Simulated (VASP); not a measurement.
Here is a VASP 6.6.1 calculation.

File POSCAR:

```
CsAgIBr
1.0
    4.8425460000      0.0000000000      0.0000000000
    2.4212730000     -7.8491400000      0.0000000000
    0.0000000000      0.0000000000     -7.6563530000
Cs I Ag Br
2 2 2 2
Direct
    0.3964700000      0.2070600000      0.2500000000
    0.6035300000      0.7929400000      0.7500000000
    0.2975500000      0.4049000000      0.7500000000
    0.7024500000      0.5951000000      0.2500000000
    0.8831700000      0.2336600000      0.7500000000
    0.1168300000      0.7663400000      0.2500000000
    0.0000000000      0.0000000000      0.5000000000
    0.0000000000      0.0000000000      0.0000000000
```

Contents of INCAR.step1:

```
SYSTEM = CsAgIBr
PREC = Accurate ; ENCUT = 400
EDIFF = 1E-5 ; ISMEAR = -1
SIGMA = 0.0121 ; LREAL = .False.
LASPH = .True. ; NELM = 120
ALGO = Normal ; ISIF = 2
LWAVE = .True. ; NBANDS = 44
GGA = PE ; GGA_COMPAT = .False.
```

File INCAR.step2:

```
SYSTEM = CsAgIBr
PREC = Accurate ; ENCUT = 400
EDIFF = 1E-6 ; ISMEAR = -1
SIGMA = 0.0121 ; LREAL = .False.
LASPH = .True. ; NELM = 120
ALGO = Normal ; ISIF = 2
LWAVE = .False. ; LCHARG = .True.
GGA = PE ; LHFCALC = .True.
HFSCREEN = 0.2079 ; PRECFOCK = Normal
LELF = .True. ; LVHAR = .True.
NBANDS = 44 ; ISTART = 1
GGA_COMPAT = .False.
```

Contents of KPOINTS:

```
regular mesh
0
Gamma
  2 2 1
  0 0 0
```

Potentials or basis: VASP PAW PBE potentials, release 64 (Cs_sv, I, Ag, Br).

Launch:

```console
$ cat potpaw_PBE.64/Cs_sv/POTCAR potpaw_PBE.64/I/POTCAR potpaw_PBE.64/Ag/POTCAR potpaw_PBE.64/Br/POTCAR > POTCAR
$ cp INCAR.step1 INCAR
$ mpirun -np 1 vasp_std > vasp.out
$ cp INCAR.step2 INCAR
$ mpirun -np 1 vasp_std > vasp.out
```

Task: Estimate the pressure.

Result: 3.0 GPa.

Task: What does it give for the largest force?

Result: 0.381 eV/Å.

Task: What does it give for the band gap on the k mesh?

Result: 3.43 eV.

Forces on the atoms (eV/Å):
```
Cs   0.000 -0.184  0.000
Cs   0.000  0.184  0.000
I    0.000 -0.313  0.000
I    0.000  0.313  0.000
Ag   0.000 -0.381  0.000
Ag   0.000  0.381  0.000
Br   0.000  0.000  0.000
Br   0.000  0.000  0.000
```

Caveat: the k points lie up to 0.82 Å⁻¹ apart; the PAW data sets were made with another functional, which shifts forces and pressure a little; spin-orbit coupling is left out, which moves the levels of the heavy elements.

Timing: the HSE06 single point behind this (8 atoms in its input) took 6.4 min (wall time) on one MPI rank of Intel Xeon Platinum 8259CL (Skylake/Cascade Lake). The host was shared, so the time is rough.
